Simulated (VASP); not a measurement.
# B16CN16O in VASP: notebook, part 2 of 3

VASP 6.6.1.

**3. Single point, PBE**

INCAR

```
PREC = Accurate ; ENCUT = 520
EDIFF = 1E-6 ; ISMEAR = 0
SIGMA = 0.05 ; LREAL = Auto
LASPH = T ; NELM = 120
ALGO = Normal ; ISIF = 2
LWAVE = F ; LCHARG = T
GGA = PE ; LELF = T
LVHAR = T ; NBANDS = 92
GGA_COMPAT = F ; NELMDL = -8
```

KPOINTS

```
regular mesh
0
Gamma
  1 1 1
```

POSCAR

```
B16CN16O
1.0
   10.0400000000      0.0000000000      0.0000000000
   -5.0200000000      8.6948950000      0.0000000000
    0.0000000000      0.0000000000     11.0000000000
B N C O
16 16 1 1
Direct
    0.0000165370      0.0003502055      0.0805657273
    0.0000077166      0.2503893377      0.0807910000
   -0.0000015691      0.5003821208      0.0807074545
    0.0000078089      0.7503435062      0.0805295455
    0.2500070471      0.0003475603      0.0806536364
    0.2500083629      0.2503655306      0.0807040909
    0.2499836926      0.5003687796      0.0807841818
    0.2499847500      0.7503613327      0.0807480909
    0.5000000560      0.0003688371      0.0808066364
    0.5000199392      0.2503643805      0.0806945455
    0.5000208858      0.5003575086      0.0805916364
    0.4999766894      0.7503599526      0.0808096364
    0.7500135614      0.0003942543      0.0808112727
    0.7500125077      0.2503857723      0.0807816364
    0.7500306030      0.5003739551      0.0805635455
    0.7500489655      0.7503282098      0.0805447273
    0.1666781042      0.0837000332      0.0806477273
    0.1666730122      0.3337004070      0.0807711818
    0.1666726857      0.5837005507      0.0807473636
    0.1666754314      0.8337004645      0.0805905455
    0.4166760464      0.0836983080      0.0807313636
    0.4166730296      0.3336954615      0.0806630909
    0.4166753596      0.5837003207      0.0808012727
    0.4166748718      0.8336995444      0.0808291818
    0.6666738973      0.0836981930      0.0808463636
    0.6666744446      0.3336994869      0.0806868182
    0.6666664763      0.5836911199      0.0803581818
    0.6666824156      0.8336917237      0.0809213636
    0.9166733110      0.0836976180      0.0807988182
    0.9166728860      0.3337007520      0.0807794545
    0.9166722174      0.5836980205      0.0804837273
    0.9166859493      0.8337065600      0.0803155455
    0.7829271771      0.7606348323      0.4154008182
    0.7229861441      0.8115149177      0.4698128182
```

Potentials or basis: VASP PAW PBE potentials, release 64 (B, N, C, O).

Command:

```console
cat potpaw_PBE.64/B/POTCAR potpaw_PBE.64/N/POTCAR potpaw_PBE.64/C/POTCAR potpaw_PBE.64/O/POTCAR > POTCAR
mpirun -np 1 vasp_gam > vasp.out
```

OUTCAR:

```text
PREC = Accurate
   ENCUT = 520
   EDIFF = 1E-6
   ISMEAR = 0
   LREAL = Auto
   LASPH = T
   NELM = 120
   ISIF = 2
   GGA = PE
   NELMDL = -8

 ion  position               nearest neighbor table
   1  0.000  0.000  0.081-  32 1.45  17 1.45  29 1.45
   2  0.000  0.250  0.081-  30 1.45  18 1.45  29 1.45
   3  1.000  0.500  0.081-  31 1.45  19 1.45  30 1.45
   4  0.000  0.750  0.081-  31 1.45  20 1.45  32 1.45
   5  0.250  0.000  0.081-  20 1.45  21 1.45  17 1.45
   6  0.250  0.250  0.081-  22 1.45  17 1.45  18 1.45
[... 24 lines left out ...]
  31  0.917  0.584  0.080-  15 1.45   3 1.45   4 1.45
  32  0.917  0.834  0.080-  16 1.45   1 1.45   4 1.45
  33  0.783  0.761  0.415-  34 1.14
  34  0.723  0.812  0.470-  33 1.14

  LATTYP: Found a hexagonal cell.
 ALAT       =    10.0400000000
 C/A-ratio  =     1.0956175299

  Lattice vectors:

 A1 = (  10.0400000000,   0.0000000000,   0.0000000000)
 A2 = (  -5.0200000000,   8.6948950000,   0.0000000000)
 A3 = (   0.0000000000,   0.0000000000,  11.0000000000)

Analysis of symmetry for initial positions (statically):
=====================================================================
 Subroutine PRICEL returns:
 Original cell was already a primitive cell.

 Routine SETGRP: Setting up the symmetry group for a
 hexagonal supercell.

 Subroutine GETGRP returns: Found  1 space group operations
 (whereof  1 operations were pure point group operations)
 out of a pool of 24 trial point group operations.

The static configuration has the point symmetry C_1 .

Analysis of symmetry for dynamics (positions and initial velocities):
=====================================================================
 Subroutine PRICEL returns:
 Original cell was already a primitive cell.

 Routine SETGRP: Setting up the symmetry group for a
[... 167 lines left out ...]
  volume/ion in A,a.u.               =      28.24       190.59
  Fermi-wavevector in a.u.,A,eV,Ry     =   0.857507  1.620453 10.004609  0.735318
  Thomas-Fermi vector in A             =   1.974571
   LORBIT       =      0    0 simple, 1 ext, 2 COOP (PROOUT), +10 PAW based schemes
   GGA     = PE    functional components
   LHFCALC =     F    Hartree Fock is set to
   AEXX    =    0.0000 exact exchange contribution
   IVDW    =     0    specifies the selected vdW correction
   LEPSILON=     F    determine dielectric tensor
   LRPA    =     F    only Hartree local field effects (RPA)
 non-spin polarized calculation
 Gauss-broadening in eV      SIGMA  =   0.05
  energy-cutoff  :      520.00
  volume of cell :      960.26
 maximum number of plane-waves:     12900
 NGX is ok and might be reduce to    80
   NGX = 37   NGY = 37   NGZ = 41

 number of electron     138.0000011 magnetization

 Free energy of the ion-electron system (eV)
  ---------------------------------------------------
  ext. energy  EPLUGINS =         0.00000000
  ---------------------------------------------------
  free energy    TOTEN  =      -296.13823681 eV

  energy without entropy =     -296.13823681  energy(sigma->0) =     -296.13823681

 E-fermi :  -3.7911     XC(G=0):  -4.1966

 val. band max:       -4.1049792517   @ k =   0.0000   0.0000   0.0000
 cond. band min:       0.4932306666   @ k =   0.0000   0.0000   0.0000
 fundamental gap:      4.5982099183
 Fermi energy:        -3.7911363877

 k-point     1 :       0.0000    0.0000    0.0000
  band No.  band energies     occupation
      1     -26.7796      2.00000
      2     -20.8310      2.00000
      3     -19.6877      2.00000
      4     -19.6870      2.00000
      5     -19.6856      2.00000
      6     -19.6835      2.00000
[... 73 lines left out ...]
     80       2.5151      0.00000
     81       2.5195      0.00000
 [bands above 81 left out]

------------------------ aborting loop because EDIFF is reached ----------------------------------------

  FORCE on cell =-STRESS in cart. coord.  units (eV):
  Direction    XX          YY          ZZ          XY          YZ          ZX
  --------------------------------------------------------------------------------------
  -------------------------------------------------------------------------------------
  Total        2.0792386      1.6410781     -0.0435976     -0.3150436      0.2119183     -0.4245715
  in kB        3.4691588      2.7380986     -0.0727415     -0.5256425      0.3535806     -0.7083871
  external PRESSURE =       2.0448386 kB  Pullay stress =       0.0000000 kB

 VOLUME and BASIS-vectors are now :
 -----------------------------------------------------------------------------
  energy-cutoff  :      520.00
  volume of cell :      960.26
      direct lattice vectors                 reciprocal lattice vectors
    10.040000000  0.000000000  0.000000000     0.099601594  0.057505007  0.000000000
    -5.020000000  8.694895000  0.000000000     0.000000000  0.115010014  0.000000000
     0.000000000  0.000000000 11.000000000     0.000000000  0.000000000  0.090909091

 POSITION                                       TOTAL-FORCE (eV/Angst)
 -----------------------------------------------------------------------------------
     -0.00159      0.00305      0.88622         0.000928     -0.009030     -0.001275
     -1.25688      2.17711      0.88870        -0.000047     -0.003240      0.000746
      7.52807      4.35077      0.88778        -0.005005      0.000967     -0.000409
     -3.76665      6.52416      0.88583        -0.008761     -0.000859      0.006667
      2.50833      0.00302      0.88719        -0.001602     -0.001970      0.001383
      1.25325      2.17690      0.88774         0.001234     -0.003021      0.000232
[... 26 lines left out ...]
      4.04220      6.61364      4.56941         0.711975     -0.369665     -0.494723
      3.18498      7.05604      5.16794        -0.711910      0.368361      0.492898
 -----------------------------------------------------------------------------------
    total drift:                                0.017432     -0.024050      0.018194

  FREE ENERGIE OF THE ION-ELECTRON SYSTEM (eV)
  ---------------------------------------------------
  free  energy   TOTEN  =      -296.1382368100 eV

  energy  without entropy=     -296.1382368100  energy(sigma->0) =     -296.13823681
```

Wall time 6.6 min (1 thread of Intel Xeon 8481C, shared host); peak memory 1 GiB.

What came out:

```yaml
Free_energy: -296.1382 eV
Largest_force: 0.943 eV/Å
Band_gap_on_the_k_mesh: 4.60 eV
```

Forces in eV/Å, atoms in the order of the input:
```
B    0.001 -0.009 -0.001
B    0.000 -0.003  0.001
B   -0.005  0.001  0.000
B   -0.009 -0.001  0.007
B   -0.002 -0.002  0.001
B    0.001 -0.003  0.000
B    0.003  0.000  0.001
B    0.001  0.001 -0.001
B    0.003 -0.002  0.001
B    0.001  0.000  0.000
B    0.001  0.002 -0.001
B    0.005  0.001  0.004
B    0.000 -0.006  0.002
B    0.000 -0.002  0.001
B    0.003  0.004  0.004
B    0.002  0.004 -0.005
N    0.000  0.004 -0.001
N   -0.001  0.001  0.000
N    0.000  0.000  0.001
N    0.002  0.001  0.001
N   -0.001  0.001  0.000
N   -0.001  0.001  0.000
N   -0.002 -0.002 -0.001
N   -0.003  0.000 -0.001
N   -0.001  0.003 -0.001
N   -0.001  0.000 -0.001
N   -0.002 -0.002  0.003
N    0.000  0.000  0.002
N    0.000  0.004  0.001
N    0.001  0.001  0.000
N    0.003 -0.001 -0.004
N   -0.001  0.004 -0.008
C    0.712 -0.370 -0.495
O   -0.712  0.368  0.493
```

Levels at points of the mesh, in eV from the valence-band top:
```
           k point  band 66  band 67  band 68  band 69  band 70  band 71  band 72  band 73
(0.00, 0.00, 0.00)    -0.21     0.00     0.00     0.00     4.60     4.61     5.50     5.69
```

Caveat: the k points lie up to 0.72 Å⁻¹ apart; there is no dipole correction, which matters where the two faces differ.

(Continued in part 3 of 3.)
